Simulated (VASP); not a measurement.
Write the native input for VASP 6.6.1 that does the following.

| Quantity | Value |
| --- | --- |
| Task | single point |
| Functional | PBE |
| Dispersion | D3(BJ) |
| Potentials or basis | VASP PAW PBE potentials, release 64 (Ge_d, Sn_d, H) |
| Cutoff | 410 eV |
| k mesh | 6 × 6 × 1 |
| Occupations | gaussian, width 0.05 eV |
| Spin | collinear spin |
| Starting moments | [0.0, 0.0, 1.0] μB |
| Dipole correction | yes |
| Further INCAR settings | ALGO = Normal; EDIFF = 1e-06; NBANDS = 26; NELMDL = -8 |

The structure of SnGeH lies in POSCAR:

```
SnGeH
1.0
    4.3384065700      0.0000000000      0.0000000000
   -2.1692032850      3.7571703016      0.0000000000
    0.0000000000      0.0000000000     18.0770936880
Ge Sn H
1 1 1
Direct
    0.3333333333      0.6666666667      0.2642622631
    0.6666666667      0.3333333333      0.2212745073
    0.5555555556      1.5555555556      0.4468137316
```

These files were run (other wordings do the same):

INCAR

```
SYSTEM = SnGeH
PREC     = Accurate       ! precision mode
ENCUT    = 410            ! plane-wave cutoff, eV
EDIFF    = 1E-6           ! SCF threshold, eV
ISMEAR   = 0              ! smearing method
SIGMA    = 0.05           ! smearing width, eV
LREAL    = .False.        ! projectors in reciprocal space
LASPH    = .True.         ! aspherical terms in the spheres
NELM     = 200            ! most SCF steps
ALGO     = Normal         ! electronic algorithm
ISIF     = 2              ! what is computed and relaxed
LWAVE    = .False.        ! write WAVECAR
LCHARG   = .False.        ! write CHGCAR
ISPIN    = 2              ! spin polarisation
MAGMOM   = 0 0 1          ! initial moments
LORBIT   = 11             ! projections on sites
LDIPOL   = .True.       
IDIPOL   = 3            
DIPOL    = 0.5 0.5 0.311
GGA      = PE             ! functional
IVDW     = 12             ! dispersion correction
NBANDS   = 26             ! bands
GGA_COMPAT= .False.      
NELMDL   = -8
```

KPOINTS

```
Automatic mesh
0
Gamma
  6 6 1
  0 0 0
```

Potentials or basis: VASP PAW PBE potentials, release 64 (Ge_d, Sn_d, H).

Launch:

```bash
$ cat potpaw_PBE.64/Ge_d/POTCAR potpaw_PBE.64/Sn_d/POTCAR potpaw_PBE.64/H/POTCAR > POTCAR
$ mpirun -np 1 vasp_std > vasp.out
```

Results of the run:

```json
{"Largest force": "0.052 eV/Å", "Band gap on the k mesh": "0.15 eV", "Net moment": "1.00 μB per cell", "Site moments": "Ge -0.00; Sn +0.01; H +0.38 μB", "Valence electrons inside the program's atomic spheres": "Ge 12.29; Sn 12.28; H 0.38", "Dispersion energy per atom": "-0.115 eV"}
```

Caveat: spin-orbit coupling is left out, which moves the levels of the heavy elements.

Wall time 9.7 min on 1 thread of Oxide Virtual Turin-like Processor (shared host), peak memory 0.48 GiB.
